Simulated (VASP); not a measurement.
A run of VASP 6.6.1 is set up as follows.

INCAR

```
ALGO     = Normal         # electronic algorithm
EDIFF    = 1E-6           # SCF threshold, eV
ENCUT    = 410            # plane-wave cutoff, eV
GGA      = PE             # functional
GGA_COMPAT= F            
ISIF     = 2              # what is computed and relaxed
ISMEAR   = -1             # smearing method
LASPH    = T              # aspherical terms in the spheres
LCHARG   = F              # write CHGCAR
LREAL    = F              # projectors in reciprocal space
LWAVE    = F              # write WAVECAR
NBANDS   = 80             # bands
NELM     = 120            # most SCF steps
PREC     = Accurate       # precision mode
SIGMA    = 0.1            # smearing width, eV
```

The input KPOINTS:

```
k-points
0
Gamma
  2 3 2
```

File POSCAR:

```
Ca4In3GeAu4
1.0
    6.9107010000      0.0714170000     -0.0871130000
    0.0444450000      4.4185750000     -0.0074020000
   -0.0990550000     -0.0135240000      8.1843710000
In Ge Ca Au
3 1 4 4
Direct
    0.1721584858      0.2407859236      0.0739947565
    0.6525963781      0.2524444281      0.4339037443
    0.8307286985      0.7266720874      0.9233414634
    0.3295254025      0.7330617384      0.5683959182
    0.0376807940      0.2496793774      0.6671919704
    0.4891554057      0.7192918963      0.2022480400
    0.5169989074      0.2283343162      0.7997494806
    0.9838858715      0.7502779089      0.2975738523
    0.2716477354      0.2196535098      0.3930622065
    0.2184266648      0.7399606288      0.8961780924
    0.7762949896      0.2420143600      0.1103416226
    0.7397700243      0.7664149582      0.6104059297
```

Potentials or basis: VASP PAW PBE potentials, release 64 (In_d, Ge_d, Ca_sv, Au).

Launch:

```bash
$ cat potpaw_PBE.64/In_d/POTCAR potpaw_PBE.64/Ge_d/POTCAR potpaw_PBE.64/Ca_sv/POTCAR potpaw_PBE.64/Au/POTCAR > POTCAR
$ mpirun -np 1 vasp_std > vasp.out
```

Question: Estimate the largest force.

Answer: 1.331 eV/Å.

Question: What does it give for the band gap on the k mesh?

Answer: Zero (an odd number of electrons rules out a gap without spin polarisation).

Question: Predict the pressure.

Answer: 12.2 GPa.

Stress tensor (GPa, compression positive):
```
13.62 -0.49 -0.27
-0.49 12.12 -0.86
-0.27 -0.86 10.86
```

Caveat: the k points lie up to 0.47 Å⁻¹ apart, too coarse for converged energies and pressures of a metal; spin-orbit coupling is left out, which moves the levels of the heavy elements.

Run time: the PBE single point behind this (12 atoms in its input) took 2.4 min of wall time on one MPI rank of Intel Xeon (Emerald Rapids). The host was shared, so the time is rough.
